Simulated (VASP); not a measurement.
# WS2 in VASP: notebook

WS2 is run at these levels: PBE; tasks: single point, relaxation of the atoms.

All numbers are computed with VASP 6.6.1; they aren't measurements. Logs are shortened: lines on timing, memory, paths and dates and some standing lists are left out, and cuts for length are marked.

### Step 1. The cell of the first run

The cell holds a sheet with vacuum, 3 atoms: a = 3.137 Å, b = 3.137 Å, c = 30.080 Å, α = 90.00°, β = 90.00°, γ = 120.00°.

### Step 2. Single point, PBE

INCAR

```
PREC = Accurate
ENCUT = 520
EDIFF = 1E-6
ISMEAR = 0
SIGMA = 0.01
LREAL = False
LASPH = True
NELM = 100
ALGO = Normal
ISIF = 2
LWAVE = False
LCHARG = True
LDIPOL = True
IDIPOL = 3
DIPOL = 0.5 0.5 0.332
GGA = PE
LELF = True
LVHAR = True
LVACPOTAV = True
NBANDS = 20
```

KPOINTS

```
regular mesh
0
Gamma
  12 12 1
```

POSCAR

```
WS2
1.0
    3.1372350000      0.0000000000      0.0000000000
   -1.5686175000      2.7169252076      0.0000000000
    0.0000000000      0.0000000000     30.0800000000
W S
1 2
Direct
    0.3333333333      0.6666666667      0.3324468085
    0.6666666667      0.3333333333      0.3852778679
    0.6666666667      0.3333333333      0.2796157491
```

Potentials or basis: VASP PAW PBE potentials, release 64 (W_sv, S).

On the command line:

```bash
cat potpaw_PBE.64/W_sv/POTCAR potpaw_PBE.64/S/POTCAR > POTCAR
mpirun -np 1 vasp_std > vasp.out
```

OUTCAR:

```text
PREC = Accurate
   ENCUT = 520
   EDIFF = 1E-6
   ISMEAR = 0
   LREAL = False
   LASPH = True
   NELM = 100
   ISIF = 2
   GGA = PE

 ion  position               nearest neighbor table
   1  0.333  0.667  0.332-   2 2.41   3 2.41   2 2.41   3 2.41   2 2.41   3 2.41
   2  0.667  0.333  0.385-   1 2.41   1 2.41   1 2.41
   3  0.667  0.333  0.280-   1 2.41   1 2.41   1 2.41

  LATTYP: Found a hexagonal cell.
 ALAT       =     3.1372350000
 C/A-ratio  =     9.5880608243

  Lattice vectors:

 A1 = (   3.1372350000,   0.0000000000,   0.0000000000)
 A2 = (  -1.5686175000,   2.7169252076,   0.0000000000)
 A3 = (   0.0000000000,   0.0000000000,  30.0800000000)

Analysis of symmetry for initial positions (statically):
=====================================================================
 Subroutine PRICEL returns:
 Original cell was already a primitive cell.

 Routine SETGRP: Setting up the symmetry group for a
 hexagonal supercell.

 Subroutine GETGRP returns: Found 12 space group operations
 (whereof  6 operations were pure point group operations)
 out of a pool of 24 trial point group operations.

The static configuration has the point symmetry C_3v.
 The point group associated with its full space group is D_3h.

Analysis of symmetry for dynamics (positions and initial velocities):
=====================================================================
 Subroutine PRICEL returns:
 Original cell was already a primitive cell.

 Routine SETGRP: Setting up the symmetry group for a
 hexagonal supercell.

 Subroutine GETGRP returns: Found 12 space group operations
 (whereof  6 operations were pure point group operations)
 out of a pool of 24 trial point group operations.

The dynamic configuration has the point symmetry C_3v.
 The point group associated with its full space group is D_3h.

 Subroutine INISYM returns: Found 12 space group operations
 (whereof  6 operations are pure point group operations),
 and found     1 'primitive' translations

----------------------------------------------------------------------------------------

                                     Primitive cell

  volume of cell :     256.3909

  direct lattice vectors                    reciprocal lattice vectors
     3.137235000  0.000000000  0.000000000     0.318752022  0.184031566  0.000000000
    -1.568617500  2.716925208  0.000000000     0.000000000  0.368063132  0.000000000
     0.000000000  0.000000000 30.080000000     0.000000000  0.000000000  0.033244681

  length of vectors
     3.137235000  3.137235000 30.080000000     0.368063132  0.368063132  0.033244681

  position of ions in fractional coordinates (direct lattice)
     0.333333333  0.666666667  0.332446809
     0.666666667  0.333333333  0.385277868
     0.666666667  0.333333333  0.279615749

  ion indices of the primitive-cell ions
   primitive index   ion index
                 1           1
                 2           2
                 3           3

----------------------------------------------------------------------------------------

 KPOINTS: regular mesh

Automatic generation of k-mesh.
 Grid dimensions read from file:
 generate k-points for:   12   12    1

 Generating k-lattice:

  Cartesian coordinates                     Fractional coordinates (reciprocal lattice)
     0.026562669  0.015335964  0.000000000     0.083333333 -0.000000000  0.000000000
     0.000000000  0.030671928  0.000000000     0.000000000  0.083333333  0.000000000
     0.000000000  0.000000000  0.033244681     0.000000000  0.000000000  1.000000000

  Length of vectors
     0.030671928  0.030671928  0.033244681

  Shift w.r.t. Gamma in fractional coordinates (k-lattice)
     0.000000000  0.000000000  0.000000000

 Subroutine IBZKPT returns following result:
 ===========================================

 Found     19 irreducible k-points:

 Following reciprocal coordinates:
            Coordinates               Weight
  0.000000  0.000000  0.000000      1.000000
  0.083333  0.000000  0.000000      6.000000
  0.166667 -0.000000  0.000000      6.000000
  0.250000  0.000000  0.000000      6.000000
  0.333333  0.000000  0.000000      6.000000
  0.416667  0.000000  0.000000      6.000000
[... 11 lines left out ...]
  0.333333  0.250000  0.000000     12.000000
  0.333333  0.333333  0.000000      2.000000
   k-points           NKPTS =     19   k-points in BZ     NKDIM =     19   number of bands    NBANDS=     20
   number of dos      NEDOS =    301   number of ions     NIONS =      3
   total plane-waves  NPLWV = 129024
   dimension x,y,z NGX =    24 NGY =   24 NGZ =  224
   dimension x,y,z NGXF=    48 NGYF=   48 NGZF=  448
   ions per type =               1   2
   NGX,Y,Z   is equivalent  to a cutoff of  12.72, 12.72, 12.38 a.u.
   NGXF,Y,Z  is equivalent  to a cutoff of  25.44, 25.44, 24.76 a.u.
 SYSTEM =  unknown system
   PREC   = accura    normal or accurate (medium, high low for compatibility)
   ISTART =      0    job   : 0-new  1-cont  2-samecut
   ICHARG =      2    charge: 1-file 2-atom 10-const
   ISPIN  =      1    spin polarized calculation?
   LNONCOLLINEAR =      F non collinear calculations
   LSORBIT =      F    spin-orbit coupling
   LASPH  =      T    aspherical Exc in radial PAW
   ENCUT  =  520.0 eV  38.22 Ry    6.18 a.u.   5.83  5.83 55.93*2*pi/ulx,y,z
   NELM   =    100;   NELMIN=  2; NELMDL= -5     # of ELM steps
   EDIFF  = 0.1E-05   stopping-criterion for ELM
   LREAL  =      F    real-space projection
   EDIFFG = 0.1E-04   stopping-criterion for IOM
   NSW    =      0    number of steps for IOM
   IBRION =     -1    ionic relax: 0-MD 1-quasi-New 2-CG
   NFREE  =      0    steps in history (QN), initial steepest desc. (CG)
   ISIF   =      2    stress and relaxation
   ISYM   =      2    0-nonsym 1-usesym 2-fastsym
   POTIM  = 0.5000    time-step for ionic-motion
   TEBEG  =    0.0;   TEEND  =   0.0 temperature during run
   PSTRESS=    0.0 pullay stress
   NELECT =      26.0000    total number of electrons
   NUPDOWN=      -1.0000    fix difference up-down
   EMIN   =  10.00;   EMAX   =-10.00  energy-range for DOS
   EFERMI =   0.00;   METHOD = LEGACY
   ISMEAR =     0;   SIGMA  =   0.01  broadening in eV -4-tet -1-fermi 0-gaus
   EFERMI_NEDOS =   21; number of points for ismear=-14 and -15
   IALGO  =     38    algorithm
   IMIX   =      4    mixing-type and parameters
     AMIX     =   0.40;   BMIX     =  1.00
     AMIX_MAG =   1.60;   BMIX_MAG =  1.00
  volume/ion in A,a.u.               =      85.46       576.74
  Fermi-wavevector in a.u.,A,eV,Ry     =   0.763423  1.442660  7.929670  0.582814
  Thomas-Fermi vector in A             =   1.863101
   LORBIT       =      0    0 simple, 1 ext, 2 COOP (PROOUT), +10 PAW based schemes
   GGA     = PE    functional components
   LHFCALC =     F    Hartree Fock is set to
   AEXX    =    0.0000 exact exchange contribution
   IVDW    =     0    specifies the selected vdW correction
   LEPSILON=     F    determine dielectric tensor
   LRPA    =     F    only Hartree local field effects (RPA)
 non-spin polarized calculation
 Gauss-broadening in eV      SIGMA  =   0.01
  energy-cutoff  :      520.00
  volume of cell :      256.39
 maximum number of plane-waves:      6956
 NGX is ok and might be reduce to    24
   NGX = 11   NGY = 11   NGZ =111

 dipolmoment           0.000000      0.000000     -0.000026 electrons x Angstroem

 number of electron      25.9999997 magnetization

 dipolmoment           0.000000      0.000000      0.000004 electrons x Angstroem

 Free energy of the ion-electron system (eV)
  ---------------------------------------------------
  ext. energy  EPLUGINS =         0.00000000
  ---------------------------------------------------
  free energy    TOTEN  =       -23.64864976 eV

  energy without entropy =      -23.64864976  energy(sigma->0) =      -23.64864976

 E-fermi :  -2.8952     XC(G=0):  -2.6277

 val. band max:       -3.0268507278   @ k =   0.3333   0.3333   0.0000
 cond. band min:      -1.0945670411   @ k =   0.1667   0.1667   0.0000
 fundamental gap:      1.9322836867
 Fermi energy:        -2.8951734369

 k-point     1 :       0.0000    0.0000    0.0000
  band No.  band energies     occupation
      1     -77.0215      2.00000
      2     -41.2875      2.00000
      3     -41.0867      2.00000
      4     -41.0867      2.00000
      5     -17.9045      2.00000
      6     -16.3086      2.00000
[... 12 lines left out ...]
     19       2.2203      0.00000
     20       2.5900      0.00000

 k-point     2 :       0.0833    0.0000    0.0000
  band No.  band energies     occupation
      1     -77.0201      2.00000
      2     -41.2827      2.00000
      3     -41.1130      2.00000
      4     -41.0928      2.00000
      5     -17.7842      2.00000
      6     -16.2616      2.00000
[... 12 lines left out ...]
     19       2.3638      0.00000
     20       2.7758      0.00000

 k-point     3 :       0.1667   -0.0000    0.0000
  band No.  band energies     occupation
      1     -77.0164      2.00000
      2     -41.2698      2.00000
      3     -41.1843      2.00000
      4     -41.1094      2.00000
      5     -17.4410      2.00000
      6     -16.1278      2.00000
[... 12 lines left out ...]
     19       2.7799      0.00000
     20       3.2122      0.00000

 k-point     4 :       0.2500    0.0000    0.0000
  band No.  band energies     occupation
      1     -77.0113      2.00000
      2     -41.2804      2.00000
      3     -41.2520      2.00000
      4     -41.1320      2.00000
      5     -16.9289      2.00000
      6     -15.9302      2.00000
[... 314 lines left out ...]
 k-point    18 :       0.3333    0.2500    0.0000
  band No.  band energies     occupation
      1     -76.9992      2.00000
      2     -41.4021      2.00000
      3     -41.2883      2.00000
      4     -41.2099      2.00000
      5     -15.3971      2.00000
      6     -15.3247      2.00000
[... 12 lines left out ...]
     19       4.7767      0.00000
     20       6.1039      0.00000

 k-point    19 :       0.3333    0.3333    0.0000
  band No.  band energies     occupation
      1     -76.9985      2.00000
      2     -41.3709      2.00000
      3     -41.3356      2.00000
      4     -41.2075      2.00000
      5     -15.2957      2.00000
      6     -15.2768      2.00000
[... 12 lines left out ...]
     19       4.1986      0.00000
     20       6.3055      0.00000

------------------------ aborting loop because EDIFF is reached ----------------------------------------

  FORCE on cell =-STRESS in cart. coord.  units (eV):
  Direction    XX          YY          ZZ          XY          YZ          ZX
  --------------------------------------------------------------------------------------
  -------------------------------------------------------------------------------------
  Total        1.5691171      1.5691171     -0.0107730      0.0000000      0.0000000      0.0000000
  in kB        9.8053561      9.8053561     -0.0673199      0.0000000      0.0000000      0.0000000
  external PRESSURE =       6.5144641 kB  Pullay stress =       0.0000000 kB

 VOLUME and BASIS-vectors are now :
 -----------------------------------------------------------------------------
  energy-cutoff  :      520.00
  volume of cell :      256.39
      direct lattice vectors                 reciprocal lattice vectors
     3.137235000  0.000000000  0.000000000     0.318752022  0.184031566  0.000000000
    -1.568617500  2.716925208  0.000000000     0.000000000  0.368063132  0.000000000
     0.000000000  0.000000000 30.080000000     0.000000000  0.000000000  0.033244681

 POSITION                                       TOTAL-FORCE (eV/Angst)
 -----------------------------------------------------------------------------------
     -0.00000      1.81128     10.00000         0.000000     -0.000000     -0.000000
      1.56862      0.90564     11.58916        -0.000000      0.000000      0.004928
      1.56862      0.90564      8.41084        -0.000000      0.000000     -0.004928
 -----------------------------------------------------------------------------------
    total drift:                               -0.000000      0.000000      0.000117

  FREE ENERGIE OF THE ION-ELECTRON SYSTEM (eV)
  ---------------------------------------------------
  free  energy   TOTEN  =       -23.6486497565 eV

  energy  without entropy=      -23.6486497565  energy(sigma->0) =      -23.64864976

 vacuum level on the upper side and lower side of the slab         2.588         2.588
```

It took 95 s on 1 thread of Intel Xeon Platinum 8488C (Sapphire Rapids), shared host; peak memory 0.38 GiB.

What came out:

```
Free energy            : -23.6486 eV
Largest force          : 0.005 eV/Å
Band gap on the k mesh : 1.93 eV (least direct gap 2.04 eV)
```

Forces on the atoms (eV/Å):
```
W    0.000  0.000  0.000
S    0.000  0.000  0.005
S    0.000  0.000 -0.005
```

Caveat: spin-orbit coupling is left out, which moves the levels of the heavy elements.

### Step 3. Single point, PBE

This run uses another cell than the first one.

INCAR

```
SYSTEM = WS2
ALGO = Normal ; DIPOL = 0.5 0.5 0.332
EDIFF = 1E-7 ; ENCUT = 520
GGA = PE ; IDIPOL = 3
ISIF = 2 ; ISMEAR = 0
LASPH = .TRUE. ; LCHARG = .FALSE.
LDIPOL = .TRUE. ; LREAL = .FALSE.
LWAVE = .FALSE. ; NBANDS = 20
NELM = 100 ; PREC = Accurate
SIGMA = 0.01
```

KPOINTS

```
k-points
0
G
  12 12 1
  0 0 0
```

POSCAR

```
WS2
1.0
    3.1530000000      0.0000000000      0.0000000000
   -1.5765000000      2.7305780981      0.0000000000
    0.0000000000      0.0000000000     30.0800000000
W S
1 2
Direct
    0.3333333333      0.6666666667      0.3324468085
    0.6666666667      0.3333333333      0.3850874912
    0.6666666667      0.3333333333      0.2798061258
```

Potentials or basis: VASP PAW PBE potentials, release 64 (W_sv, S).

On the command line:

```bash
cat potpaw_PBE.64/W_sv/POTCAR potpaw_PBE.64/S/POTCAR > POTCAR
mpirun -np 1 vasp_std > vasp.out
```

It took 2.2 min on 1 thread of Intel Xeon Platinum 8488C (Sapphire Rapids), shared host; peak memory 0.39 GiB.

It converged, with:

| Property | Result |
| --- | --- |
| Free energy | -23.6620 eV |
| Largest force | 0.004 eV/Å |
| Band gap on the k mesh | 1.96 eV |

Forces in eV/Å, atoms in the order of the input:
```
W    0.000  0.000  0.000
S    0.000  0.000  0.004
S    0.000  0.000 -0.004
```

Levels at points of the mesh, in eV from the valence-band top:
| k point | band 9 | band 10 | band 11 | band 12 | band 13 | band 14 | band 15 | band 16 | band 17 | band 18 |
| --- | --- | --- | --- | --- | --- | --- | --- | --- | --- | --- |
| (0.00, 0.00, 0.00) | -2.77 | -2.25 | -1.53 | -1.53 | -0.19 | 2.94 | 2.94 | 3.05 | 3.05 | 5.01 |
| (0.50, 0.00, 0.00) | -4.48 | -3.37 | -2.25 | -1.19 | -0.97 | 2.98 | 3.37 | 4.05 | 4.73 | 5.18 |

Caveat: spin-orbit coupling is left out, which moves the levels of the heavy elements.

### Step 4. Relaxation of the atoms, PBE

This run uses another cell than the first one.

INCAR

```
SYSTEM = WS2
PREC = Accurate
ENCUT = 520
EDIFF = 1E-6
ISMEAR = 0
SIGMA = 0.01
LREAL = .FALSE.
LASPH = .TRUE.
NELM = 100
ALGO = Normal
ISIF = 2
LWAVE = .FALSE.
LCHARG = .FALSE.
LDIPOL = .TRUE.
IDIPOL = 3
DIPOL = 0.5 0.5 0.500
GGA = PE
IBRION = 2
NSW = 80
EDIFFG = -0.003
```

KPOINTS

```
regular mesh
0
G
  12 12 1
  0 0 0
```

POSCAR

```
WS2
1.0
    3.1372350000      0.0000000000      0.0000000000
   -1.5686175000      2.7169252076      0.0000000000
    0.0000000000      0.0000000000     20.0000000000
W S
1 2
Direct
    0.3333333333      0.6666666667      0.5000000000
    0.6666666667      0.3333333333      0.5785000000
    0.6666666667      0.3333333333      0.4215000000
```

Potentials or basis: VASP PAW PBE potentials, release 64 (W_sv, S).

On the command line:

```bash
cat potpaw_PBE.64/W_sv/POTCAR potpaw_PBE.64/S/POTCAR > POTCAR
mpirun -np 1 vasp_std > vasp.out
```

OUTCAR:

```text
SYSTEM = WS2
   PREC = Accurate
   ENCUT = 520
   EDIFF = 1E-6
   ISMEAR = 0
   LREAL = .FALSE.
   LASPH = .TRUE.
   NELM = 100
   ISIF = 2
   GGA = PE
   IBRION = 2
   NSW = 80
   EDIFFG = -0.003

 ion  position               nearest neighbor table
   1  0.333  0.667  0.500-   2 2.40   3 2.40   2 2.40   3 2.40   2 2.40   3 2.40
   2  0.667  0.333  0.578-   1 2.40   1 2.40   1 2.40
   3  0.667  0.333  0.422-   1 2.40   1 2.40   1 2.40

  LATTYP: Found a hexagonal cell.
 ALAT       =     3.1372350000
 C/A-ratio  =     6.3750404417

[... 260 lines left out ...]
  ext. energy  EPLUGINS =         0.00000000
  ---------------------------------------------------
  free energy    TOTEN  =       -23.64924913 eV

  energy without entropy =      -23.64924913  energy(sigma->0) =      -23.64924913

 E-fermi :  -1.5818     XC(G=0):  -3.9404

 val. band max:       -1.7240307456   @ k =   0.3333   0.3333   0.0000
 cond. band min:       0.2071925474   @ k =   0.1667   0.1667   0.0000
 fundamental gap:      1.9312232930
 Fermi energy:        -1.5818349209

 k-point     1 :       0.0000    0.0000    0.0000
  band No.  band energies     occupation
      1     -75.7191      2.00000
      2     -39.9849      2.00000
      3     -39.7841      2.00000
      4     -39.7841      2.00000
      5     -16.6008      2.00000
      6     -15.0059      2.00000
[... 359 lines left out ...]
      6     -13.9735      2.00000
[... 9 lines left out ...]
     16       2.3496      0.00000
     17       4.0055      0.00000

------------------------ aborting loop because EDIFF is reached ----------------------------------------

 vacuum level on the upper side and lower side of the slab       (xc-potential included)        -0.008        -0.008

  FORCE on cell =-STRESS in cart. coord.  units (eV):
  Direction    XX          YY          ZZ          XY          YZ          ZX
  --------------------------------------------------------------------------------------
  -------------------------------------------------------------------------------------
  Total        1.5610976      1.5610976     -0.0259751      0.0000000     -0.0000000     -0.0000000
  in kB       14.6718845     14.6718845     -0.2441257      0.0000000     -0.0000000     -0.0000000
  external PRESSURE =       9.6998811 kB  Pullay stress =       0.0000000 kB
[... 18 lines left out ...]
  FREE ENERGIE OF THE ION-ELECTRON SYSTEM (eV)
  ---------------------------------------------------
  free  energy   TOTEN  =       -23.6492491258 eV

  energy  without entropy=      -23.6492491258  energy(sigma->0) =      -23.64924913

 reached required accuracy - stopping structural energy minimisation

 vacuum level on the upper side and lower side of the slab         3.887         3.887
```

Run time: 87 s. Hardware: 1 thread of Intel Xeon Platinum 8488C (Sapphire Rapids), shared host; peak memory 0.3 GiB.

What came out:

```yaml
Free_energy: -23.6492 eV
Energy_gained_by_relaxing: 2.5 meV/atom
Ionic_steps: 3
Band_gap_on_the_k_mesh: 1.93 eV (least direct gap 2.04 eV)
```

The path:
```tsv
step	energy change (eV)	largest force (eV/Å)	pressure (GPa)
1	0.0000	0.3929	1.64
2	-0.0075	0.0093	0.99
3	-0.0075	0.0004	0.97
```

Final structure:
```yaml
crystal:
  lattice:
    - [3.13723, 0.00000, 0.00000]
    - [-1.56862, 2.71693, 0.00000]
    - [0.00000, 0.00000, 20.00000]
  atoms:
    - { symbol: W, position: [0.33333, 0.66667, 0.50000] }
    - { symbol: S, position: [0.66667, 0.33333, 0.57947] }
    - { symbol: S, position: [0.66667, 0.33333, 0.42053] }
```

Caveat: spin-orbit coupling is left out, which moves the levels of the heavy elements.

### Step 5. The runs side by side

```tsv
task	cell	gap on the mesh (eV)
single point	a = 3.137, b = 3.137, c = 30.080 Å, angles 90.0, 90.0, 120.0°, 3 atoms, atomic positions A	1.93
single point	a = 3.153, b = 3.153, c = 30.080 Å, angles 90.0, 90.0, 120.0°, 3 atoms, atomic positions B	1.96
relaxation of the atoms	atoms relaxed from a = 3.137, b = 3.137, c = 20.000 Å, angles 90.0, 90.0, 120.0°, 3 atoms, atomic positions C	1.93
```

Alike in all rows: level PBE; potentials or basis VASP PAW PBE potentials, release 64 (W_sv, S); no spin polarisation; k mesh 12 × 12 × 1; cutoff (eV) 520; smearing gaussian 0.01 eV.

Caveats: spin-orbit coupling is left out, which moves the levels of the heavy elements.

Absolute energies hang on the potentials; compare differences alone.
